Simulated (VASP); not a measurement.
# HgTe (P3_121) in VASP: further runs

Aim: see how the results for HgTe move with the level of theory and the settings. Levels: r2SCAN, LDA, PBEsol. Tasks: single point.

Everything below comes from runs of VASP 6.6.1. Logs are shortened: lines on timing, memory, paths and dates and some standing lists are left out, and cuts for length are marked.

## 1. The cell of the first run

It takes space group P3_121 (No. 152, trigonal). The conventional cell has a = 4.655 Å, b = 4.655 Å, c = 10.423 Å, α = 90.00°, β = 90.00°, γ = 120.00°. Hg (site symmetry 2) has 4 Te at 2.72 to 3.33 Å within 3.6 Å. Te (site symmetry 2) has 4 Hg at 2.72 to 3.33 Å within 3.6 Å.

## 2. Single point, r2SCAN, non-collinear spin, zero start, spin-orbit coupling

POSCAR reads:

```
HgTe
1.0
    4.6554375016      0.0000000000      0.0000000000
   -2.3277187508      4.0317271421      0.0000000000
    0.0000000000      0.0000000000     10.4231886400
Hg Te
3 3
Direct
    0.3161415300      0.3161415300      0.0000000000
    0.0000000000      0.6838584700      0.6666666667
    0.6838584700      0.0000000000      0.3333333333
    0.4855709500      0.4855709500      0.5000000000
    0.0000000000      0.5144290500      0.1666666667
    0.5144290500      0.0000000000      0.8333333333
```

INCAR.step1 reads:

```
PREC = Accurate ; ENCUT = 550
ISMEAR = 0 ; SIGMA = 0.02
LREAL = F ; LASPH = T
NELM = 200 ; MAGMOM = 0 0 0 0 0 0 0 0 0 0 0 0 0 0 0 0 0 0
LSORBIT = T ; GGA_COMPAT = F
NBANDS = 70 ; GGA = PE
ALGO = Normal ; EDIFF = 1E-5
LWAVE = T ; LCHARG = F
LUSENCCL = F
```

INCAR.step2 reads:

```
PREC = Accurate ; ENCUT = 550
EDIFF = 1E-6 ; ISMEAR = 0
SIGMA = 0.02 ; LREAL = F
LASPH = T ; NELM = 200
ALGO = Normal ; ISIF = 2
LWAVE = F ; LCHARG = F
MAGMOM = 0 0 0 0 0 0 0 0 0 0 0 0 0 0 0 0 0 0 ; LORBIT = 11
LSORBIT = T ; GGA_COMPAT = F
LORBMOM = T ; METAGGA = R2SCAN
LMIXTAU = T ; NBANDS = 70
ISTART = 1 ; LUSENCCL = F
```

KPOINTS reads:

```
Automatic mesh
0
Gamma
  6 6 4
```

Potentials or basis: VASP PAW PBE potentials, release 64 (Hg, Te).

Started as:

```sh
$ cat potpaw_PBE.64/Hg/POTCAR potpaw_PBE.64/Te/POTCAR > POTCAR
$ cp INCAR.step1 INCAR
$ mpirun -np 1 vasp_ncl > vasp.out
$ cp INCAR.step2 INCAR
$ mpirun -np 1 vasp_ncl > vasp.out
```

OUTCAR:

```text
PREC = Accurate
   ENCUT = 550
   EDIFF = 1E-6
   ISMEAR = 0
   LREAL = F
   LASPH = T
   NELM = 200
   ISIF = 2
   LORBIT = 11
   LSORBIT = T
   METAGGA = R2SCAN
   ISTART = 1

 ion  position               nearest neighbor table
   1  0.316  0.316  0.000-   6 2.72   5 2.72   6 3.33   5 3.33   5 3.69   6 3.69
   2  0.000  0.684  0.667-   6 2.72   4 2.72   6 3.33   4 3.33   6 3.69   4 3.69
   3  0.684  0.000  0.333-   5 2.72   4 2.72   5 3.33   4 3.33   5 3.69   4 3.69
   4  0.486  0.486  0.500-   3 2.72   2 2.72   3 3.33   2 3.33   2 3.69   3 3.69
   5  0.000  0.514  0.167-   3 2.72   1 2.72   3 3.33   1 3.33   3 3.69   1 3.69
   6  0.514  0.000  0.833-   2 2.72   1 2.72   2 3.33   1 3.33   2 3.69   1 3.69

  LATTYP: Found a hexagonal cell.
 ALAT       =     4.6554375016
 C/A-ratio  =     2.2389278422

  Lattice vectors:

 A1 = (   4.6554375016,   0.0000000000,   0.0000000000)
 A2 = (  -2.3277187508,   4.0317271421,   0.0000000000)
 A3 = (   0.0000000000,   0.0000000000,  10.4231886400)

Analysis of symmetry for initial positions (statically):
=====================================================================
 Subroutine PRICEL returns:
 Original cell was already a primitive cell.

 Routine SETGRP: Setting up the symmetry group for a
 hexagonal supercell.

 Subroutine GETGRP returns: Found  6 space group operations
 (whereof  2 operations were pure point group operations)
 out of a pool of 24 trial point group operations.

The static configuration has the point symmetry C_2 .
 The point group associated with its full space group is D_3 .

Analysis of symmetry for dynamics (positions and initial velocities):
=====================================================================
 Subroutine PRICEL returns:
 Original cell was already a primitive cell.

 Routine SETGRP: Setting up the symmetry group for a
 hexagonal supercell.

 Subroutine GETGRP returns: Found  6 space group operations
 (whereof  2 operations were pure point group operations)
 out of a pool of 24 trial point group operations.

The dynamic configuration has the point symmetry C_2 .
 The point group associated with its full space group is D_3 .

Analysis of structural, dynamic, and magnetic symmetry:
=====================================================================
 Subroutine PRICEL returns:
 Original cell was already a primitive cell.

 Routine SETGRP: Setting up the symmetry group for a
 hexagonal supercell.

 Subroutine GETGRP returns: Found  6 space group operations
 (whereof  2 operations were pure point group operations)
 out of a pool of 24 trial point group operations.

The overall configuration has the point symmetry C_2 .
 The point group associated with its full space group is D_3 .

 Subroutine INISYM returns: Found  6 space group operations
 (whereof  2 operations are pure point group operations),
 and found     1 'primitive' translations
[... 1864 lines left out ...]
  6         0.000   0.000   0.000
 ----------------------------------------
            0.000   0.000   0.000

 orbital moment (y)

 # of ion     p       d       tot
 ----------------------------------------
  1        -0.000  -0.000  -0.000
  2         0.000   0.000   0.000
  3         0.000  -0.000  -0.000
  4        -0.000  -0.000  -0.000
  5         0.000   0.000   0.000
  6         0.000  -0.000  -0.000
 ----------------------------------------
           -0.000  -0.000  -0.000

 orbital moment (z)

 # of ion     p       d       tot
 ----------------------------------------
  1        -0.000   0.000  -0.000
  2         0.000   0.000   0.000
  3         0.000   0.000   0.000
  4        -0.000  -0.000  -0.000
  5         0.000   0.000   0.000
  6         0.000  -0.000  -0.000
 ----------------------------------------
           -0.000  -0.000  -0.000

 Spin-Orbit-Coupling matrix elements

 Ion:    1  E_soc:     -0.5388258
 l=   1
     0.0000000    -0.0233987    -0.0233271
    -0.0233987     0.0000000    -0.0273654
    -0.0233271    -0.0273654     0.0000000
 l=   2
     0.0000000    -0.0129448     0.0000000    -0.0130977    -0.0519016
    -0.0129448     0.0000000    -0.0388927    -0.0131598    -0.0128645
     0.0000000    -0.0388927     0.0000000    -0.0392917     0.0000000
    -0.0130977    -0.0131598    -0.0392917     0.0000000    -0.0131690
    -0.0519016    -0.0128645     0.0000000    -0.0131690     0.0000000
 l=   3
     0.0000000     0.0000000     0.0000000     0.0000000     0.0000000     0.0000000     0.0000000
     0.0000000     0.0000000     0.0000000     0.0000000     0.0000000     0.0000000     0.0000000
     0.0000000     0.0000000     0.0000000     0.0000000     0.0000000     0.0000000     0.0000000
     0.0000000     0.0000000     0.0000000     0.0000000     0.0000000     0.0000000     0.0000000
[... 89 lines left out ...]
 l=   2
     0.0000000    -0.0000347     0.0000000    -0.0000187    -0.0000432
    -0.0000347     0.0000000    -0.0000490    -0.0000377    -0.0000173
     0.0000000    -0.0000490     0.0000000    -0.0000563     0.0000000
    -0.0000187    -0.0000377    -0.0000563     0.0000000    -0.0000149
    -0.0000432    -0.0000173     0.0000000    -0.0000149     0.0000000
 l=   3
     0.0000000     0.0000000     0.0000000     0.0000000     0.0000000     0.0000000     0.0000000
     0.0000000     0.0000000     0.0000000     0.0000000     0.0000000     0.0000000     0.0000000
     0.0000000     0.0000000     0.0000000     0.0000000     0.0000000     0.0000000     0.0000000
     0.0000000     0.0000000     0.0000000     0.0000000     0.0000000     0.0000000     0.0000000
     0.0000000     0.0000000     0.0000000     0.0000000     0.0000000     0.0000000     0.0000000
     0.0000000     0.0000000     0.0000000     0.0000000     0.0000000     0.0000000     0.0000000
     0.0000000     0.0000000     0.0000000     0.0000000     0.0000000     0.0000000     0.0000000

 total charge

# of ion       s       p       d       tot
------------------------------------------
    1        0.801   0.320   9.346  10.467
    2        0.801   0.320   9.346  10.467
    3        0.801   0.320   9.346  10.467
    4        1.389   1.969   0.029   3.387
    5        1.389   1.969   0.029   3.387
    6        1.389   1.969   0.029   3.387
--------------------------------------------------
tot          6.569   6.866  28.125  41.560

 magnetization (x)

# of ion       s       p       d       tot
------------------------------------------
    1       -0.000   0.000  -0.000  -0.000
    2       -0.000   0.000  -0.000  -0.000
    3        0.000  -0.000   0.000   0.000
    4        0.000   0.000   0.000   0.000
    5        0.000   0.000   0.000   0.000
    6       -0.000  -0.000  -0.000  -0.000
--------------------------------------------------
tot         -0.000   0.000   0.000   0.000

 magnetization (y)

# of ion       s       p       d       tot
------------------------------------------
    1       -0.000   0.000  -0.000  -0.000
    2        0.000  -0.000   0.000   0.000
    3       -0.000  -0.000  -0.000  -0.000
    4        0.000   0.000   0.000   0.000
    5       -0.000  -0.000  -0.000  -0.000
    6        0.000   0.000   0.000   0.000
--------------------------------------------------
tot          0.000   0.000  -0.000   0.000

 magnetization (z)

# of ion       s       p       d       tot
------------------------------------------
    1        0.000   0.000   0.000   0.000
    2        0.000   0.000  -0.000   0.000
    3        0.000  -0.000   0.000   0.000
    4        0.000   0.000   0.000   0.000
    5        0.000   0.000   0.000   0.000
    6        0.000   0.000  -0.000   0.000
--------------------------------------------------
tot          0.000   0.000   0.000   0.000
```

OSZICAR.step1:

```text
N       E                     dE             d eps       ncg     rms          rms(c)
DAV:   1     0.373548063744E+03    0.37355E+03   -0.24217E+04  4760   0.141E+03
DAV:   2     0.120876184770E+02   -0.36146E+03   -0.34444E+03  5198   0.318E+02
DAV:   3    -0.120028152266E+02   -0.24090E+02   -0.23684E+02  5508   0.788E+01
DAV:   4    -0.124409232699E+02   -0.43811E+00   -0.43650E+00  5362   0.918E+00
DAV:   5    -0.124486462105E+02   -0.77229E-02   -0.77221E-02  5530   0.131E+00    0.144E+01
DAV:   6    -0.117382585863E+02    0.71039E+00   -0.17859E+00  5204   0.118E+01    0.111E+01
DAV:   7    -0.117282646886E+02    0.99939E-02   -0.55867E-01  5264   0.318E+00    0.519E+00
DAV:   8    -0.117262118323E+02    0.20529E-02   -0.29281E-02  5328   0.122E+00    0.159E+00
DAV:   9    -0.117235459708E+02    0.26659E-02   -0.44096E-03  5066   0.414E-01    0.855E-01
DAV:  10    -0.117235827402E+02   -0.36769E-04   -0.29557E-03  5176   0.230E-01    0.292E-01
DAV:  11    -0.117236332950E+02   -0.50555E-04   -0.10259E-04  5364   0.495E-02    0.711E-02
DAV:  12    -0.117236344468E+02   -0.11518E-05   -0.33366E-05  5088   0.409E-02
   1 F= -.11723634E+02 E0= -.11723634E+02  d E =-.109175E-14  mag=    -0.0000    -0.0000    -0.0000
```

Run time: 8.1 min. Hardware: 1 × NVIDIA H100 80GB with 1 thread of AMD EPYC 7R13 (Zen 3), shared host; peak memory 2.2 GiB.

What came out:

```yaml
Free_energy: -226.3684 eV
Pressure: -0.2 GPa
Largest_force: 0.024 eV/Å
Net_moment: 0.00 μB per cell
Valence_electrons_inside_the_program's_atomic_spheres: Hg 10.47; Te 3.39
```

Forces on the atoms (eV/Å):
```
Hg  -0.002 -0.004  0.000
Hg  -0.002  0.004  0.000
Hg   0.004  0.000  0.000
Te   0.012  0.021  0.000
Te   0.012 -0.021  0.000
Te  -0.024  0.000  0.000
```

Moments on the atoms (μB; x, y, z):
```
Hg  0.00 0.00 0.00
Hg  0.00 0.00 0.00
Hg  0.00 0.00 0.00
Te  0.00 0.00 0.00
Te  0.00 0.00 0.00
Te  0.00 0.00 0.00
```

Caveat: the PAW data sets were made with another functional, which shifts forces and pressure a little.

## 3. Single point, LDA

This run uses another cell than the first one, of 28.60 Å³/atom, 0.877 times its volume.

INCAR reads:

```
ALGO = Normal ; EDIFF = 1E-6
ENCUT = 520 ; ISIF = 2
ISMEAR = 0 ; LASPH = True
LCHARG = False ; LREAL = False
LWAVE = False ; NBANDS = 36
NELM = 100 ; PREC = Accurate
SIGMA = 0.02
```

KPOINTS reads:

```
k-points
0
Gamma
  6 6 4
```

POSCAR reads:

```
HgTe
1.0
    4.4363553597      0.0000000000      0.0000000000
   -2.2181776798      3.8419964417      0.0000000000
    0.0000000000      0.0000000000     10.0678588271
Hg Te
3 3
Direct
    0.3575145679      0.3575145679      0.0000000000
    0.0000000000      0.6424854321      0.6666666667
    0.6424854321      0.0000000000      0.3333333333
    0.4507653547      0.4507653547      0.5000000000
    0.0000000000      0.5492346453      0.1666666667
    0.5492346453      0.0000000000      0.8333333333
```

Potentials or basis: VASP PAW LDA potentials, release 64 (Hg, Te).

Started as:

```sh
$ cat potpaw_LDA.64/Hg/POTCAR potpaw_LDA.64/Te/POTCAR > POTCAR
$ mpirun -np 1 vasp_std > vasp.out
```

Run time: 2.8 min. Hardware: 1 thread of AMD EPYC 7R43 (Zen 3), shared host; peak memory 0.28 GiB.

It converged, with:

```yaml
Free_energy: -14.9009 eV
Pressure: 0.4 GPa
Largest_force: 0.056 eV/Å
Band_gap_on_the_k_mesh: 0.34 eV, indirect (least direct gap 0.59 eV)
```

Forces on the atoms (eV/Å):
```
Hg   0.007  0.012  0.000
Hg   0.007 -0.012  0.000
Hg  -0.014  0.000  0.000
Te  -0.028 -0.048  0.000
Te  -0.028  0.048  0.000
Te   0.056  0.000  0.000
```

Levels at points of the mesh, in eV from the valence-band top:
| k point | band 24 | band 25 | band 26 | band 27 | band 28 | band 29 | band 30 | band 31 |
| --- | --- | --- | --- | --- | --- | --- | --- | --- |
| (0.00, 0.00, 0.00) | -1.22 | -0.24 | -0.22 | -0.22 | 0.38 | 2.12 | 2.12 | 3.34 |
| (0.50, 0.00, 0.00) | -2.42 | -1.61 | -1.19 | -0.98 | 0.34 | 1.23 | 1.64 | 2.85 |
| (0.00, 0.00, 0.50) | -1.26 | -0.22 | -0.22 | 0.00 | 1.40 | 1.40 | 1.98 | 2.89 |
| (0.50, 0.00, 0.50) | -2.15 | -2.14 | -1.25 | -1.02 | 0.78 | 1.21 | 2.33 | 3.04 |

Caveat: spin-orbit coupling is left out, which moves the levels of the heavy elements. A k mesh can miss the band edges.

## 4. Single point, PBEsol

This run uses another cell than the first one, of 29.85 Å³/atom, 0.916 times its volume.

INCAR reads:

```
ALGO     = Normal         # electronic algorithm
EDIFF    = 1E-7           # SCF threshold, eV
ENCUT    = 520            # plane-wave cutoff, eV
GGA      = PS             # functional
ISIF     = 2              # what is computed and relaxed
ISMEAR   = 0              # smearing method
LASPH    = T              # aspherical terms in the spheres
LCHARG   = F              # write CHGCAR
LREAL    = F              # projectors in reciprocal space
LWAVE    = F              # write WAVECAR
NBANDS   = 36             # bands
NELM     = 60             # most SCF steps
PREC     = Accurate       # precision mode
SIGMA    = 0.02           # smearing width, eV
```

KPOINTS is that of step 3.

POSCAR reads:

```
HgTe
1.0
    4.5127854707      0.0000000000      0.0000000000
   -2.2563927354      3.9081868595      0.0000000000
    0.0000000000      0.0000000000     10.1565669962
Hg Te
3 3
Direct
    0.3556833370      0.3556833370      0.0000000000
    0.0000000000      0.6443166630      0.6666666667
    0.6443166630      0.0000000000      0.3333333333
    0.4587131184      0.4587131184      0.5000000000
    0.0000000000      0.5412868816      0.1666666667
    0.5412868816      0.0000000000      0.8333333333
```

Potentials or basis: VASP PAW PBE potentials, release 64 (Hg, Te).

Started as:

```sh
$ cat potpaw_PBE.64/Hg/POTCAR potpaw_PBE.64/Te/POTCAR > POTCAR
$ mpirun -np 1 vasp_std > vasp.out
```

It took 4.1 min on 1 thread of AMD EPYC 7R43 (Zen 3), shared host; peak memory 0.34 GiB.

It converged, with:

* Free energy: -12.8842 eV
* Pressure: 0.2 GPa
* Largest force: 0.034 eV/Å
* Band gap on the k mesh: 0.34 eV, indirect (least direct gap 0.55 eV)

Forces on the atoms (eV/Å):
```
Hg   0.004  0.006  0.000
Hg   0.004 -0.006  0.000
Hg  -0.007  0.000  0.000
Te  -0.017 -0.030  0.000
Te  -0.017  0.030  0.000
Te   0.034  0.000  0.000
```

Levels at points of the mesh, in eV from the valence-band top:
```csv
k point,band 23,band 24,band 25,band 26,band 27,band 28,band 29,band 30,band 31,band 32
"(0.00, 0.00, 0.00)",-1.22,-1.22,-0.25,-0.25,-0.22,0.34,2.05,2.05,3.21,3.21
"(0.50, 0.00, 0.00)",-2.49,-2.30,-1.56,-1.18,-0.97,0.47,1.24,1.66,2.74,3.88
"(0.00, 0.00, 0.50)",-1.36,-1.26,-0.29,-0.29,0.00,1.33,1.33,1.99,2.69,4.04
"(0.50, 0.00, 0.50)",-2.68,-2.09,-2.08,-1.24,-0.99,0.78,1.28,2.36,2.86,3.80
```

Caveat: the PAW data sets were made with another functional, which shifts forces and pressure a little; spin-orbit coupling is left out, which moves the levels of the heavy elements.

## 5. The runs side by side

| level | potentials or basis | spin | cell | cutoff (eV) | gap on the mesh (eV) | pressure (GPa) | largest force (eV/Å) |
| --- | --- | --- | --- | --- | --- | --- | --- |
| r2SCAN | VASP PAW PBE potentials, release 64 (Hg, Te) | non-collinear, zero start, SOC | a = 4.655, b = 4.655, c = 10.423 Å, angles 90.0, 90.0, 120.0°, 6 atoms | 550 | - | -0.2 | 0.02 |
| LDA | VASP PAW LDA potentials, release 64 (Hg, Te) | off | a = 4.436, b = 4.436, c = 10.068 Å, angles 90.0, 90.0, 120.0°, 6 atoms | 520 | 0.34 | 0.4 | 0.06 |
| PBEsol | VASP PAW PBE potentials, release 64 (Hg, Te) | off | a = 4.513, b = 4.513, c = 10.157 Å, angles 90.0, 90.0, 120.0°, 6 atoms | 520 | 0.34 | 0.2 | 0.03 |

Alike in all rows: task single point; k mesh 6 × 6 × 4; smearing gaussian 0.02 eV.

Caveats: the PAW data sets were made with another functional, which shifts forces and pressure a little (some runs); spin-orbit coupling is left out, which moves the levels of the heavy elements (some runs).

Absolute energies hang on the potentials; compare differences alone.
